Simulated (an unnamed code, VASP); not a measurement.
# Zn7CuSe8 in VASP and in the unnamed code

Contents of INCAR:

```
SYSTEM = Zn7CuSe8
PREC = Accurate
ENCUT = 520
EDIFF = 1E-6
ISMEAR = 0
SIGMA = 0.05
LREAL = Auto
LASPH = .True.
NELM = 150
ALGO = Normal
ISIF = 2
LWAVE = .False.
LCHARG = .False.
ISPIN = 2
MAGMOM = 1 0 0 0 0 0 0 0 0 0 0 0 0 0 0 0
LORBIT = 11
LMAXMIX = 4
LDAU = .True.
LDAUTYPE = 2
LDAUL = 2 -1 -1
LDAUU = 5 0 0
LDAUJ = 0 0 0
LDAUPRINT = 1
GGA = PS
IBRION = 2
NSW = 50
EDIFFG = -0.03
LUSENCCL = .False.
```

KPOINTS

```
regular mesh
0
Gamma
  3 3 3
  0 0 0
```

File POSCAR:

```
Zn7CuSe8
1.0
    0.0000000000      5.6676000000      5.6676000000
    5.6676000000      0.0000000000      5.6676000000
    5.6676000000      5.6676000000      0.0000000000
Cu Zn Se
1 7 8
Direct
    0.0000000000      0.0000000000      0.0000000000
    0.0000000000      0.0000000000      0.5000000000
    0.0000000000      0.5000000000      0.0000000000
    0.0000000000      0.5000000000      0.5000000000
    0.5000000000      0.0000000000      0.0000000000
    0.5000000000      0.0000000000      0.5000000000
    0.5000000000      0.5000000000      0.0000000000
    0.5000000000      0.5000000000      0.5000000000
    0.1250000000      0.1250000000      0.1250000000
    0.1250000000      0.1250000000      0.6250000000
    0.1250000000      0.6250000000      0.1250000000
    0.1250000000      0.6250000000      0.6250000000
    0.6250000000      0.1250000000      0.1250000000
    0.6250000000      0.1250000000      0.6250000000
    0.6250000000      0.6250000000      0.1250000000
    0.6250000000      0.6250000000      0.6250000000
```

Input for the unnamed code:

```yaml
crystal:
  lattice:
    - [0.0, 5.6676, 5.6676]
    - [5.6676, 0.0, 5.6676]
    - [5.6676, 5.6676, 0.0]
  atoms:
    - { symbol: Cu, position: [0.0, 0.0, 0.0], spin: 1.0 }
    - { symbol: Zn, position: [0.0, 0.0, 0.5] }
    - { symbol: Zn, position: [0.0, 0.5, 0.0] }
    - { symbol: Zn, position: [0.0, 0.5, 0.5] }
    - { symbol: Zn, position: [0.5, 0.0, 0.0] }
    - { symbol: Zn, position: [0.5, 0.0, 0.5] }
    - { symbol: Zn, position: [0.5, 0.5, 0.0] }
    - { symbol: Zn, position: [0.5, 0.5, 0.5] }
    - { symbol: Se, position: [0.125, 0.125, 0.125] }
    - { symbol: Se, position: [0.125, 0.125, 0.625] }
    - { symbol: Se, position: [0.125, 0.625, 0.125] }
    - { symbol: Se, position: [0.125, 0.625, 0.625] }
    - { symbol: Se, position: [0.625, 0.125, 0.125] }
    - { symbol: Se, position: [0.625, 0.125, 0.625] }
    - { symbol: Se, position: [0.625, 0.625, 0.125] }
    - { symbol: Se, position: [0.625, 0.625, 0.625] }
basis:
  ecutwfc: 420
  ecutrho_ratio: 4
kpoints:
  mp_grid: { grid: [3, 3, 3] }
hamiltonian:
  xc: pbesol
  hubbard: { sites: [{ species: Cu, l: d, u_eff: 5.0 }] }
scf:
  occupations: { method: gaussian, width: 0.05 }
  lower_state_search: "off"
output:
  forces: true
  stress: true
  eigenvalues: true
  populations: true
magnetization:
  spin_polarized: true
relax:
  f_tol: 0.03
  max_steps: 30
```

Alike in both runs: task relaxation of the atoms; functional PBEsol; k mesh 3 × 3 × 3; occupations gaussian, width 0.05 eV; collinear spin; Hubbard terms Cu d U = 5.0 eV.

```csv
,VASP,unnamed code
version,VASP 6.6.1,unnamed code
potentials or method,"VASP PAW PBE potentials, release 64 (Cu, Zn, Se)","scalar-relativistic, plane waves, PAW"
plane-wave cutoff (eV),520,420
valence electrons in the cell,143,231
```

```tsv
	VASP	unnamed code	unnamed code less VASP
gap on the k mesh at the Fermi level, each at its own relaxed structure (eV)	none	none	-
net moment per atom (μB)	0.01	0.00	-0.011
size of the moment on the site where the two differ most (μB)	0.03	0.00	-0.033
```

VASP's potentials were made for PBE, not for PBEsol. Site moments also hang on the region over which each program counts them. The programs project onto different local orbitals, so the same U acts differently, and such runs can settle in different states. A gap of «none» marks a metal or a gap that the smearing closes. VASP's potentials hold 143 valence electrons a cell and the unnamed code's 231, so a difference there can come from the potentials and not from the codes. The unnamed code's warnings: filled band counts differ across k points, seeded moment not kept, stress scf threshold loose.

How long it took:

|  | VASP | unnamed code |
| --- | --- | --- |
| wall time | not given | 21 s |
| run on | 1 MPI rank | 4 threads |
| processor | AMD EPYC 7R13 (Zen 3) | AMD EPYC 9R45 (Zen 5) |
| GPUs | 1 NVIDIA H100 GPU | none |
| launch command | `mpirun -np 1 vasp_std > vasp.out` | `dft run input.yaml --threads 4 --pin off --max-ram 8192MiB --backend cpu --events-out ev --progress --plain --runs-dir out` |

Each run was timed once on a shared host, so it is rough. The unnamed code's time covers its whole relaxation, of 3 steps. The unnamed code was a development build. These times show the scale of the cost.
